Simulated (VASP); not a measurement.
# Cd (P6_3/mmc) in VASP: notebook

The runs below take Cd through relaxation of cell and atoms, with PBEsol.

Program: VASP 6.6.1. These are calculated values, not measurements. Logs are shortened: lines on timing, memory, paths and dates and some standing lists are left out, and cuts for length are marked.

## Step 1: The cell of the first run

Symmetry: P6_3/mmc, No. 194, hexagonal system. Conventional cell: a = 2.957 Å, b = 2.957 Å, c = 5.549 Å, α = 90.00°, β = 90.00°, γ = 120.00°. Within 3.9 Å of Cd (site symmetry -6m2) lie 12 Cd at 2.96 to 3.26 Å.

## Step 2: Relaxation of cell and atoms, PBEsol, target pressure 1 GPa, at which the enthalpy is minimised

The input, INCAR:

```
SYSTEM = Cd
PREC     = Accurate       ! precision mode
ENCUT    = 500            ! plane-wave cutoff, eV
EDIFF    = 1E-7           ! SCF threshold, eV
ISMEAR   = -1             ! smearing method
SIGMA    = 0.1            ! smearing width, eV
LREAL    = .FALSE.        ! projectors in reciprocal space
LASPH    = .TRUE.         ! aspherical terms in the spheres
NELM     = 120            ! most SCF steps
ALGO     = Normal         ! electronic algorithm
ISIF     = 3              ! what is computed and relaxed
LWAVE    = .FALSE.        ! write WAVECAR
LCHARG   = .FALSE.        ! write CHGCAR
GGA      = PS             ! functional
IBRION   = 2              ! ionic algorithm
NSW      = 100            ! ionic steps
EDIFFG   = -0.002         ! ionic threshold
PSTRESS  = 10.0         
GGA_COMPAT= .FALSE.      
NELMIN   = 4
```

The input, KPOINTS:

```
regular mesh
0
G
  18 18 8
  0 0 0
```

The input, POSCAR:

```
Cd
1.0
    2.9565523182      0.0000000000      0.0000000000
   -1.4782761591      2.5604494152      0.0000000000
    0.0000000000      0.0000000000      5.5486789832
Cd
2
Direct
    0.3333333333      0.6666666667      0.2500000000
    0.6666666667      0.3333333333      0.7500000000
```

Potentials or basis: VASP PAW PBE potentials, release 64 (Cd).

The run is started by

```
> cat potpaw_PBE.64/Cd/POTCAR > POTCAR
> mpirun -np 1 vasp_std > vasp.out
```

OUTCAR:

```text
SYSTEM = Cd
   PREC = Accurate
   ENCUT = 500
   EDIFF = 1E-7
   ISMEAR = -1
   LREAL = .FALSE.
   LASPH = .TRUE.
   NELM = 120
   ISIF = 3
   GGA = PS
   IBRION = 2
   NSW = 100
   EDIFFG = -0.002
   PSTRESS = 10.0
   NELMIN = 4

 ion  position               nearest neighbor table
   1  0.333  0.667  0.250-   2 3.26   2 3.26   2 3.26   2 3.26   2 3.26   2 3.26
   2  0.667  0.333  0.750-   1 3.26   1 3.26   1 3.26   1 3.26   1 3.26   1 3.26

  LATTYP: Found a hexagonal cell.
 ALAT       =     2.9565523182
 C/A-ratio  =     1.8767396569

  Lattice vectors:

 A1 = (   2.9565523182,   0.0000000000,   0.0000000000)
 A2 = (  -1.4782761591,   2.5604494152,   0.0000000000)
 A3 = (   0.0000000000,   0.0000000000,   5.5486789832)

Analysis of symmetry for initial positions (statically):
=====================================================================
 Subroutine PRICEL returns:
 Original cell was already a primitive cell.

 Routine SETGRP: Setting up the symmetry group for a
 hexagonal supercell.

 Subroutine GETGRP returns: Found 24 space group operations
 (whereof 12 operations were pure point group operations)
 out of a pool of 24 trial point group operations.

The static configuration has the point symmetry D_3d.
 The point group associated with its full space group is D_6h.

Analysis of symmetry for dynamics (positions and initial velocities):
=====================================================================
 Subroutine PRICEL returns:
 Original cell was already a primitive cell.

 Routine SETGRP: Setting up the symmetry group for a
 hexagonal supercell.

 Subroutine GETGRP returns: Found 24 space group operations
 (whereof 12 operations were pure point group operations)
 out of a pool of 24 trial point group operations.

The dynamic configuration has the point symmetry D_3d.
 The point group associated with its full space group is D_6h.

 Subroutine INISYM returns: Found 24 space group operations
 (whereof 12 operations are pure point group operations),
 and found     1 'primitive' translations

----------------------------------------------------------------------------------------

                                     Primitive cell

  volume of cell :      42.0041

  direct lattice vectors                    reciprocal lattice vectors
     2.956552318  0.000000000  0.000000000     0.338231796  0.195278218  0.000000000
[... 104 lines left out ...]
   IMIX   =      4    mixing-type and parameters
     AMIX     =   0.40;   BMIX     =  1.00
     AMIX_MAG =   1.60;   BMIX_MAG =  1.00
  volume/ion in A,a.u.               =      21.00       141.73
  Fermi-wavevector in a.u.,A,eV,Ry     =   1.358464  2.567125 25.108522  1.845424
  Thomas-Fermi vector in A             =   2.485295
   LORBIT       =      0    0 simple, 1 ext, 2 COOP (PROOUT), +10 PAW based schemes
   GGA     = PS    functional components
   LHFCALC =     F    Hartree Fock is set to
   AEXX    =    0.0000 exact exchange contribution
   IVDW    =     0    specifies the selected vdW correction
   LEPSILON=     F    determine dielectric tensor
   LRPA    =     F    only Hartree local field effects (RPA)
 conjugate gradient relaxation of ions
 non-spin polarized calculation
  energy-cutoff  :      500.00
  volume of cell :       42.00
 maximum number of plane-waves:      1094
 NGX is ok and might be reduce to    24

--------------------------------------- Ionic step        1  -------------------------------------------

 number of electron      24.0000012 magnetization

 Free energy of the ion-electron system (eV)
  ---------------------------------------------------
  ext. energy  EPLUGINS =         0.00000000
  ---------------------------------------------------
  free energy    TOTEN  =        -2.40837474 eV

  energy without entropy =       -2.39170383  energy(sigma->0) =       -2.40003928

------------------------ aborting loop because EDIFF is reached ----------------------------------------

  FORCE on cell =-STRESS in cart. coord.  units (eV):
  Direction    XX          YY          ZZ          XY          YZ          ZX
  --------------------------------------------------------------------------------------
  -------------------------------------------------------------------------------------
  Total        0.1221261      0.1221261      0.0617840      0.0000000      0.0000000      0.0000000
  in kB        4.6583031      4.6583031      2.3566495      0.0000000      0.0000000      0.0000000
  external PRESSURE =      -6.1089148 kB  Pullay stress =      10.0000000 kB
[... 97 lines left out ...]
  energy  without entropy=       -2.3901329609  energy(sigma->0) =       -2.39834391

  enthalpy is  TOTEN    =        -2.1470595971 eV   P V=        0.2594952550

[... ionic steps 4 to 9 ...]

--------------------------------------- Ionic step       10  -------------------------------------------

 number of electron      23.9999996 magnetization

------------------------ aborting loop because EDIFF is reached ----------------------------------------
[... 71 lines left out ...]
--------------------------------------- Ionic step       12  -------------------------------------------

 number of electron      23.9999996 magnetization

 Free energy of the ion-electron system (eV)
  ---------------------------------------------------
  ext. energy  EPLUGINS =         0.00000000
  ---------------------------------------------------
  free energy    TOTEN  =        -2.40642132 eV

  energy without entropy =       -2.38928525  energy(sigma->0) =       -2.39785328

 E-fermi :   3.1930     XC(G=0): -11.4340

 val. band max:        3.1833094693   @ k =   0.5000   0.0000   0.5000
 cond. band min:       3.2399964464   @ k =   0.1667   0.1111   0.1250
 fundamental gap:      0.0566869770
 Fermi energy:         3.1930445060

 k-point     1 :       0.0000    0.0000    0.0000
  band No.  band energies     occupation
      1      -6.8964      2.00000
      2      -6.5726      2.00000
      3      -6.1950      2.00000
      4      -6.1950      2.00000
      5      -6.1312      2.00000
      6      -6.1312      2.00000
[... 433 lines left out ...]
      3      -6.6222      2.00000
      4      -6.1008      2.00000
      5      -5.9965      2.00000
      6      -5.8764      2.00000
[... 8 lines left out ...]
     15       7.7574      0.00000
     16       9.3999      0.00000

 [... further k-points ...]

------------------------ aborting loop because EDIFF is reached ----------------------------------------

  FORCE on cell =-STRESS in cart. coord.  units (eV):
  Direction    XX          YY          ZZ          XY          YZ          ZX
  --------------------------------------------------------------------------------------
  -------------------------------------------------------------------------------------
  Total        0.2595976      0.2595976      0.2577816      0.0000000      0.0000000      0.0000000
  in kB       10.0352204     10.0352204      9.9650205      0.0000000      0.0000000      0.0000000
  external PRESSURE =       0.0118205 kB  Pullay stress =      10.0000000 kB
[... 21 lines left out ...]
  energy  without entropy=       -2.3892852515  energy(sigma->0) =       -2.39785328

  enthalpy is  TOTEN    =        -2.1477348527 eV   P V=        0.2586864658

 reached required accuracy - stopping structural energy minimisation
```

Run time: 12 min. Hardware: 1 thread of Oxide Virtual Turin-like, shared host; peak memory 0.21 GiB.

What came out:

```
Free energy                                                : -2.4064 eV
Relaxed volume                                             : 20.72 Å³/atom
Relaxed cell                                               : a = 2.961 Å, b = 2.961 Å, c = 5.458 Å, α = 90.00°, β = 90.00°, γ = 120.00°
Space group after relaxing (to 0.1 Å)                      : P6_3/mmc (No. 194)
Energy change on relaxing (the run minimises the enthalpy) : +1.0 meV/atom
Ionic steps                                                : 12
Pressure after relaxing                                    : 1.0 GPa
Band gap on the k mesh                                     : zero (bands 12 and 13 overlap by 4.16 eV)
```

The path:
```csv
step,energy change (eV),largest force (eV/Å),pressure (GPa),volume (Å³)
1,0.0000,0.0000,0.39,42.00
2,0.0022,0.0000,1.13,41.52
3,0.0018,0.0000,1.07,41.58
4,0.0017,0.0000,1.02,41.59
5,0.0018,0.0000,1.02,41.59
6,0.0017,0.0000,1.03,41.56
7,0.0017,0.0000,1.01,41.50
8,0.0028,0.0000,1.04,41.36
9,0.0019,0.0000,0.99,41.46
10,0.0020,0.0000,1.05,41.44
11,0.0019,0.0000,0.98,41.45
12,0.0020,0.0000,1.00,41.45
```

Final structure:
```xyz
2
Lattice="2.9613 0.0000 0.0000 -1.4806 2.5645 0.0000 0.0000 0.0000 5.4576" Properties=species:S:1:pos:R:3 pbc="T T T"
Cd    0.0000    1.7097    1.3644
Cd    1.4806    0.8548    4.0932
```

Caveat: the cell is relaxed towards a set pressure, so the run minimises the enthalpy, not the energy; the PAW data sets were made with another functional, which shifts forces and pressure a little.

## Step 3: Relaxation of cell and atoms, PBEsol, target pressure 2 GPa, at which the enthalpy is minimised

The input, INCAR:

```
ALGO = Normal
EDIFF = 1E-7
EDIFFG = -0.002
ENCUT = 500
GGA = PS
GGA_COMPAT = False
IBRION = 2
ISIF = 3
ISMEAR = -1
LASPH = True
LCHARG = False
LREAL = False
LWAVE = False
NELM = 120
NELMIN = 4
NSW = 100
PREC = Accurate
PSTRESS = 20.0
SIGMA = 0.1
```

The input, KPOINTS:

```
k-points
0
Gamma
  18 18 8
```

POSCAR is that of step 2.

Potentials or basis: VASP PAW PBE potentials, release 64 (Cd).

The run is started by

```
> cat potpaw_PBE.64/Cd/POTCAR > POTCAR
> mpirun -np 1 vasp_std > vasp.out
```

It took 9.7 min on 1 thread of Oxide Virtual Turin-like, shared host; peak memory 0.21 GiB.

Results (log left out):

| Property | Result |
| --- | --- |
| Free energy | -2.4002 eV |
| Relaxed volume | 20.39 Å³/atom |
| Relaxed cell | a = 2.954 Å, b = 2.954 Å, c = 5.398 Å, α = 90.00°, β = 90.00°, γ = 120.00° |
| Space group after relaxing (to 0.1 Å) | P6_3/mmc (No. 194) |
| Energy change on relaxing (the run minimises the enthalpy) | +4.1 meV/atom |
| Ionic steps | 11 |
| Pressure after relaxing | 2.0 GPa |
| Band gap on the k mesh | zero (bands 12 and 13 overlap by 4.01 eV) |

Step by step:
| step | energy change (eV) | largest force (eV/Å) | pressure (GPa) | volume (Å³) |
| --- | --- | --- | --- | --- |
| 1 | 0.0000 | 0.0000 | 0.39 | 42.00 |
| 2 | 0.0110 | 0.0000 | 2.49 | 40.73 |
| 3 | 0.0074 | 0.0000 | 2.03 | 40.99 |
| 4 | 0.0074 | 0.0000 | 2.03 | 40.95 |
| 5 | 0.0079 | 0.0000 | 2.06 | 40.82 |
| 6 | 0.0086 | 0.0000 | 2.08 | 40.75 |
| 7 | 0.0085 | 0.0000 | 2.06 | 40.76 |
| 8 | 0.0085 | 0.0000 | 2.08 | 40.76 |
| 9 | 0.0072 | 0.0000 | 1.86 | 40.86 |
| 10 | 0.0080 | 0.0000 | 1.97 | 40.79 |
| 11 | 0.0082 | 0.0000 | 2.01 | 40.78 |

Final structure:
```
Cd
1.0
     2.95367    0.00000    0.00000
    -1.47684    2.55796    0.00000
     0.00000    0.00000    5.39777
Cd
2
Direct
  0.33333 0.66667 0.25000
  0.66667 0.33333 0.75000
```

Levels at points of the mesh, in eV from the Fermi level:
```csv
k point,band 8,band 9,band 10,band 11,band 12,band 13,band 14,band 15,band 16
"(0.00, 0.00, 0.00)",-8.90,-8.90,-8.57,-8.57,-3.33,-2.75,11.63,14.30,14.82
"(0.50, 0.00, 0.00)",-8.58,-8.33,-8.29,-2.73,-2.13,2.13,2.96,3.50,5.37
"(0.00, 0.00, 0.50)",-8.71,-8.71,-8.71,-7.78,-7.78,4.29,4.29,14.64,14.64
"(0.50, 0.00, 0.50)",-8.57,-8.31,-8.31,-1.88,-1.88,0.00,0.00,8.60,8.60
```

Caveat: the cell is relaxed towards a set pressure, so the run minimises the enthalpy, not the energy; the PAW data sets were made with another functional, which shifts forces and pressure a little.

## Step 4: Relaxation of cell and atoms, PBEsol, target pressure 4 GPa, at which the enthalpy is minimised

The input, INCAR:

```
SYSTEM = Cd
PREC = Accurate
ENCUT = 500
EDIFF = 1E-7
ISMEAR = -1
SIGMA = 0.1
LREAL = .False.
LASPH = .True.
NELM = 120
ALGO = Normal
ISIF = 3
LWAVE = .False.
LCHARG = .False.
GGA = PS
IBRION = 2
NSW = 100
EDIFFG = -0.002
PSTRESS = 40.0
GGA_COMPAT = .False.
NELMIN = 4
```

The input, KPOINTS:

```
regular mesh
0
Gamma
  18 18 8
  0 0 0
```

POSCAR is that of step 3.

The run is started by

```
> cat potpaw_PBE.64/Cd/POTCAR > POTCAR
> mpirun -np 1 vasp_std > vasp.out
```

Run time: 8.7 min. Hardware: 1 thread of Oxide Virtual Turin-like, shared host; peak memory 0.21 GiB.

The run converged. Its results:

| Item | Value |
| --- | --- |
| Free energy | -2.3796 eV |
| Relaxed volume | 19.84 Å³/atom |
| Relaxed cell | a = 2.938 Å, b = 2.938 Å, c = 5.308 Å, α = 90.00°, β = 90.00°, γ = 120.00° |
| Space group after relaxing (to 0.1 Å) | P6_3/mmc (No. 194) |
| Energy change on relaxing (the run minimises the enthalpy) | +14.4 meV/atom |
| Ionic steps | 11 |
| Pressure after relaxing | 4.0 GPa |
| Band gap on the k mesh | zero (bands 12 and 13 overlap by 3.80 eV) |

Step by step:
```tsv
step	energy change (eV)	largest force (eV/Å)	pressure (GPa)	volume (Å³)
1	0.0000	0.0000	0.39	42.00
2	0.0498	0.0000	5.70	39.19
3	0.0268	0.0000	4.02	39.96
4	0.0268	0.0000	4.03	39.88
5	0.0276	0.0000	4.06	39.76
6	0.0331	0.0000	4.23	39.52
7	0.0302	0.0000	4.12	39.62
8	0.0304	0.0000	4.16	39.61
9	0.0262	0.0000	3.77	39.78
10	0.0288	0.0000	4.01	39.67
11	0.0287	0.0000	4.00	39.68
```

Final structure:
```cif
data_structure
_symmetry_space_group_name_H-M 'P 1'
_symmetry_Int_Tables_number 1
_cell_length_a 2.9378
_cell_length_b 2.9378
_cell_length_c 5.3083
_cell_angle_alpha 90.000
_cell_angle_beta 90.000
_cell_angle_gamma 120.000
_cell_volume 39.68
loop_
_atom_site_label
_atom_site_type_symbol
_atom_site_fract_x
_atom_site_fract_y
_atom_site_fract_z
_atom_site_occupancy
Cd1 Cd 0.33333 0.66667 0.25000 1
Cd2 Cd 0.66667 0.33333 0.75000 1
```

Levels at points of the mesh, in eV from the Fermi level:
```csv
k point,band 9,band 10,band 11,band 12,band 13,band 14,band 15,band 16
"(0.00, 0.00, 0.00)",-8.98,-8.60,-8.60,-3.42,-2.59,12.12,14.30,14.92
"(0.50, 0.00, 0.00)",-8.36,-8.33,-2.85,-2.20,2.25,2.99,3.71,5.48
"(0.00, 0.00, 0.50)",-8.75,-8.75,-7.93,-7.93,4.58,4.58,14.65,14.65
"(0.50, 0.00, 0.50)",-8.34,-8.34,-1.98,-1.98,0.03,0.03,8.87,8.87
```

Caveat: the cell is relaxed towards a set pressure, so the run minimises the enthalpy, not the energy; the PAW data sets were made with another functional, which shifts forces and pressure a little.

## Step 5: The runs side by side

| cell | gap on the mesh (eV) | pressure (GPa) |
| --- | --- | --- |
| relaxed to 1 GPa | none | 1.0 |
| relaxed to 2 GPa | none | 2.0 |
| relaxed to 4 GPa | none | 4.0 |

Alike in all rows: task relaxation of cell and atoms; level PBEsol; potentials or basis VASP PAW PBE potentials, release 64 (Cd); no spin polarisation; k mesh 18 × 18 × 8; cutoff (eV) 500; smearing fermi-dirac 0.1 eV.

Caveats: the cell is relaxed towards a set pressure, so the run minimises the enthalpy, not the energy; the PAW data sets were made with another functional, which shifts forces and pressure a little.

Absolute energies hang on the potentials; compare differences alone.

The gap in the log of VASP goes by the Fermi energy; the results here count the filled bands.